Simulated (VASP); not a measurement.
# Rh (Fm-3m) in VASP: further runs, part 2 of 2

VASP 6.6.1. Earlier steps stand in the parts before.

### Step 3. Single point, PBE

This run uses another cell than the first one, of 14.04 Å³/atom.

Input file INCAR:

```
  ALGO = Normal
  EDIFF = 1E-6
  ENCUT = 500
  GGA = PE
  GGA_COMPAT = F
  ISIF = 2
  ISMEAR = 0
  LASPH = T
  LCHARG = T
  LELF = T
  LREAL = F
  LVHAR = T
  LWAVE = F
  NBANDS = 14
  NELM = 120
  PREC = Accurate
  SIGMA = 0.1
```

Input file KPOINTS:

```
k-points
0
Gamma
  18 18 18
```

Input file POSCAR:

```
Rh
1.0
    0.0000000000      1.9149195607      1.9149195607
    1.9149195607      0.0000000000      1.9149195607
    1.9149195607      1.9149195607      0.0000000000
Rh
1
Direct
    0.0000000000      0.0000000000      0.0000000000
```

Potentials or basis: VASP PAW PBE potentials, release 64 (Rh_pv).

Command:

```console
> cat potpaw_PBE.64/Rh_pv/POTCAR > POTCAR
> mpirun -np 1 vasp_std > vasp.out
```

OUTCAR:

```text
EDIFF = 1E-6
   ENCUT = 500
   GGA = PE
   ISIF = 2
   ISMEAR = 0
   LASPH = T
   LREAL = F
   NELM = 120
   PREC = Accurate

 ion  position               nearest neighbor table
   1  0.000  0.000  0.000-

  LATTYP: Found a face centered cubic cell.
 ALAT       =     3.8298391214

  Lattice vectors:

 A1 = (   0.0000000000,   1.9149195607,   1.9149195607)
 A2 = (   1.9149195607,   0.0000000000,   1.9149195607)
 A3 = (   1.9149195607,   1.9149195607,   0.0000000000)

Analysis of symmetry for initial positions (statically):
=====================================================================
 Subroutine PRICEL returns:
 Original cell was already a primitive cell.

 Routine SETGRP: Setting up the symmetry group for a
 face centered cubic supercell.

 Subroutine GETGRP returns: Found 48 space group operations
 (whereof 48 operations were pure point group operations)
 out of a pool of 48 trial point group operations.

The static configuration has the point symmetry O_h .

Analysis of symmetry for dynamics (positions and initial velocities):
=====================================================================
 Subroutine PRICEL returns:
 Original cell was already a primitive cell.

[... 169 lines left out ...]
      8      10.5527      2.00000
      9      10.5527      2.00000
     10      27.5275      0.00000
     11      32.1003      0.00000
     12      32.8678      0.00000
     13      32.8678      0.00000
     14      32.8678      0.00000
[... 377 lines left out ...]
      1     -35.1586      2.00000
      2     -34.8979      2.00000
      3     -34.8684      2.00000
      4       5.5245      2.00000
      5       8.2037      2.00000
      6       8.9166      2.00000
      7       8.9677      2.00000
      8      10.3709      2.00000
      9      11.0281      2.00000
     10      26.8273      0.00000
     11      29.1382      0.00000
     12      32.1004      0.00000
     13      34.1739      0.00000
     14      36.0390      0.00000

 [... further k-points ...]

------------------------ aborting loop because EDIFF is reached ----------------------------------------

  FORCE on cell =-STRESS in cart. coord.  units (eV):
  Direction    XX          YY          ZZ          XY          YZ          ZX
  --------------------------------------------------------------------------------------
  -------------------------------------------------------------------------------------
  Total        0.0087315      0.0087315      0.0087315      0.0000000      0.0000000     -0.0000000
  in kB        0.9961364      0.9961364      0.9961364      0.0000000      0.0000000     -0.0000000
  external PRESSURE =       0.9961364 kB  Pullay stress =       0.0000000 kB

 VOLUME and BASIS-vectors are now :
 -----------------------------------------------------------------------------
  energy-cutoff  :      500.00
  volume of cell :       14.04
      direct lattice vectors                 reciprocal lattice vectors
     0.000000000  1.914919561  1.914919561    -0.261107574  0.261107574  0.261107574
     1.914919561  0.000000000  1.914919561     0.261107574 -0.261107574  0.261107574
     1.914919561  1.914919561  0.000000000     0.261107574  0.261107574 -0.261107574

 POSITION                                       TOTAL-FORCE (eV/Angst)
 -----------------------------------------------------------------------------------
      0.00000      0.00000      0.00000        -0.000000     -0.000000     -0.000000
 -----------------------------------------------------------------------------------
    total drift:                                0.000000      0.000000      0.000000

  FREE ENERGIE OF THE ION-ELECTRON SYSTEM (eV)
  ---------------------------------------------------
  free  energy   TOTEN  =        -7.2616606614 eV

  energy  without entropy=       -7.2544979026  energy(sigma->0) =       -7.25807928
```

OSZICAR:

```text
N       E                     dE             d eps       ncg     rms          rms(c)
DAV:   1     0.120395824678E+03    0.12040E+03   -0.85365E+03  5486   0.111E+03
DAV:   2    -0.619679958358E+01   -0.12659E+03   -0.12100E+03  6102   0.337E+02
DAV:   3    -0.776019789046E+01   -0.15634E+01   -0.15612E+01  6498   0.415E+01
DAV:   4    -0.776614411600E+01   -0.59462E-02   -0.59457E-02  6354   0.261E+00
DAV:   5    -0.776619858920E+01   -0.54473E-04   -0.54473E-04  6324   0.220E-01    0.960E+00
DAV:   6    -0.727970824923E+01    0.48649E+00   -0.82306E-01  5838   0.126E+01    0.328E+00
DAV:   7    -0.726502052780E+01    0.14688E-01   -0.17291E-02  6342   0.151E+00    0.158E+00
DAV:   8    -0.726177505663E+01    0.32455E-02   -0.31172E-03  5862   0.745E-01    0.174E-01
DAV:   9    -0.726165928017E+01    0.11578E-03   -0.85362E-05  5904   0.126E-01    0.111E-02
DAV:  10    -0.726166046600E+01   -0.11858E-05   -0.31864E-06  6306   0.219E-02    0.268E-03
DAV:  11    -0.726166066138E+01   -0.19538E-06   -0.24684E-07  2940   0.690E-03
   1 F= -.72616607E+01 E0= -.72580793E+01  d E =-.716276E-02
```

stdout:

```text
POSCAR found type information on POSCAR Rh
 POSCAR found :  1 types and       1 ions
 scaLAPACK will be used
 LDA part: xc-table for (Slater+PW92), standard interpolation
 POSCAR, INCAR and KPOINTS ok, starting setup
 FFT: planning ... GRIDC
 FFT: planning ... GRID_SOFT
 FFT: planning ... GRID
 WAVECAR not read
 entering main loop
```

Run time: 32 s. Hardware: 1 thread of Intel Xeon 8481C, shared host; peak memory 0.15 GiB.

Results:

- Free energy: -7.2617 eV
- Pressure: 0.1 GPa
- Band gap on the k mesh: zero (an odd number of electrons rules out a gap without spin polarisation)

Levels at points of the mesh, in eV from the Fermi level:
| k point | band 4 | band 5 | band 6 | band 7 | band 8 | band 9 | band 10 | band 11 |
| --- | --- | --- | --- | --- | --- | --- | --- | --- |
| (0.00, 0.00, 0.00) | -7.80 | -2.98 | -2.98 | -2.98 | -0.97 | -0.97 | 16.01 | 20.58 |
| (0.50, 0.00, 0.00) | -5.95 | -3.06 | -3.06 | 0.54 | 0.54 | 0.75 | 8.42 | 15.50 |
| (0.50, 0.50, 0.00) | -6.12 | -5.76 | 0.51 | 0.94 | 0.94 | 3.24 | 12.00 | 13.20 |

### Step 4. Single point, PBE

Input file INCAR:

```
SYSTEM = Rh
PREC = Accurate
ENCUT = 500
EDIFF = 1E-6
ISMEAR = 0
SIGMA = 0.1
LREAL = .False.
LASPH = .True.
NELM = 120
ALGO = Normal
ISIF = 2
LWAVE = .False.
LCHARG = .True.
GGA = PE
LELF = .True.
LVHAR = .True.
NBANDS = 14
GGA_COMPAT = .False.
```

Input file KPOINTS:

```
regular mesh
0
Gamma
  8 8 8
  0 0 0
```

Input file POSCAR:

```
Rh
1.0
    0.0000000000      1.9168328422      1.9168328422
    1.9168328422      0.0000000000      1.9168328422
    1.9168328422      1.9168328422      0.0000000000
Rh
1
Direct
    0.0000000000      0.0000000000      0.0000000000
```

Potentials or basis: VASP PAW PBE potentials, release 64 (Rh_pv).

Command:

```console
> cat potpaw_PBE.64/Rh_pv/POTCAR > POTCAR
> mpirun -np 1 vasp_std > vasp.out
```

OUTCAR:

```text
SYSTEM = Rh
   PREC = Accurate
   ENCUT = 500
   EDIFF = 1E-6
   ISMEAR = 0
   LREAL = .False.
   LASPH = .True.
   NELM = 120
   ISIF = 2
   GGA = PE

 ion  position               nearest neighbor table
   1  0.000  0.000  0.000-

  LATTYP: Found a face centered cubic cell.
 ALAT       =     3.8336656844

  Lattice vectors:

 A1 = (   0.0000000000,   1.9168328422,   1.9168328422)
 A2 = (   1.9168328422,   0.0000000000,   1.9168328422)
 A3 = (   1.9168328422,   1.9168328422,   0.0000000000)

Analysis of symmetry for initial positions (statically):
=====================================================================
 Subroutine PRICEL returns:
 Original cell was already a primitive cell.

 Routine SETGRP: Setting up the symmetry group for a
 face centered cubic supercell.

 Subroutine GETGRP returns: Found 48 space group operations
 (whereof 48 operations were pure point group operations)
 out of a pool of 48 trial point group operations.

The static configuration has the point symmetry O_h .

Analysis of symmetry for dynamics (positions and initial velocities):
=====================================================================
[... 170 lines left out ...]
      6       8.5177      2.00000
      7       8.5177      2.00000
      8      10.5342      2.00000
      9      10.5342      2.00000
     10      27.4654      0.00000
     11      32.1335      0.00000
     12      32.8014      0.00000
     13      32.8014      0.00000
     14      32.8014      0.00000
[... 377 lines left out ...]
      1     -35.4225      2.00000
      2     -35.1103      2.00000
      3     -34.9904      2.00000
      4       6.6468      2.00000
      5       7.4952      2.00000
      6       8.9155      2.00000
      7       9.5579      2.00000
      8      11.8476      0.00000
      9      16.7890      0.00000
     10      19.7059      0.00000
     11      27.3685      0.00000
     12      28.0403      0.00000
     13      32.1356      0.00000
     14      32.4560      0.00000

 [... further k-points ...]

------------------------ aborting loop because EDIFF is reached ----------------------------------------

  FORCE on cell =-STRESS in cart. coord.  units (eV):
  Direction    XX          YY          ZZ          XY          YZ          ZX
  --------------------------------------------------------------------------------------
  -------------------------------------------------------------------------------------
  Total        0.0144626      0.0144626      0.0144626      0.0000000      0.0000000     -0.0000000
  in kB        1.6450275      1.6450275      1.6450275      0.0000000      0.0000000     -0.0000000
  external PRESSURE =       1.6450275 kB  Pullay stress =       0.0000000 kB

 VOLUME and BASIS-vectors are now :
 -----------------------------------------------------------------------------
  energy-cutoff  :      500.00
  volume of cell :       14.09
      direct lattice vectors                 reciprocal lattice vectors
     0.000000000  1.916832842  1.916832842    -0.260846950  0.260846950  0.260846950
     1.916832842  0.000000000  1.916832842     0.260846950 -0.260846950  0.260846950
     1.916832842  1.916832842  0.000000000     0.260846950  0.260846950 -0.260846950

 POSITION                                       TOTAL-FORCE (eV/Angst)
 -----------------------------------------------------------------------------------
      0.00000      0.00000      0.00000         0.000000     -0.000000      0.000000
 -----------------------------------------------------------------------------------
    total drift:                                0.000000     -0.000000      0.000000

  FREE ENERGIE OF THE ION-ELECTRON SYSTEM (eV)
  ---------------------------------------------------
  free  energy   TOTEN  =        -7.2324254358 eV

  energy  without entropy=       -7.2222237634  energy(sigma->0) =       -7.22732460
```

stdout:

```text
POSCAR found type information on POSCAR Rh
 POSCAR found :  1 types and       1 ions
 scaLAPACK will be used
 LDA part: xc-table for (Slater+PW92), standard interpolation
 POSCAR, INCAR and KPOINTS ok, starting setup
 FFT: planning ... GRIDC
 FFT: planning ... GRID_SOFT
 FFT: planning ... GRID
 WAVECAR not read
 entering main loop
```

Wall time 9.3 s (1 thread of Intel Xeon 8481C, shared host); peak memory 0.12 GiB.

Results:

| Property | Result |
| --- | --- |
| Free energy | -7.2324 eV |
| Pressure | 0.2 GPa |
| Band gap on the k mesh | zero (an odd number of electrons rules out a gap without spin polarisation) |

Levels at points of the mesh, in eV from the Fermi level:
```
           k point  band 3  band 4  band 5  band 6  band 7  band 8  band 9  band 10  band 11  band 12
(0.00, 0.00, 0.00)  -46.34   -7.81   -2.98   -2.98   -2.98   -0.96   -0.96    15.97    20.64    21.30
(0.50, 0.00, 0.00)  -46.43   -5.94   -3.05   -3.05    0.54    0.54    0.73     8.38    15.47    20.64
(0.50, 0.50, 0.00)  -46.59   -6.11   -5.75    0.51    0.93    0.93    3.20    11.95    13.15    13.15
```

### Step 5. Summary

```csv
task,cell,k mesh,gap on the mesh (eV),pressure (GPa)
relaxation of cell and atoms,"relaxed from a = 2.711 Å, angles 60.0°, 1 atom",18 × 18 × 18,none,0.0
single point,"a = 2.708 Å, angles 60.0°, 1 atom",18 × 18 × 18,none,0.1
single point,"a = 2.711 Å, angles 60.0°, 1 atom",8 × 8 × 8,none,0.2
```

Alike in all rows: level PBE; potentials or basis VASP PAW PBE potentials, release 64 (Rh_pv); no spin polarisation; cutoff (eV) 500; smearing gaussian 0.1 eV.

Total energies depend on the potentials used, so only differences within one code and one set of settings carry meaning.
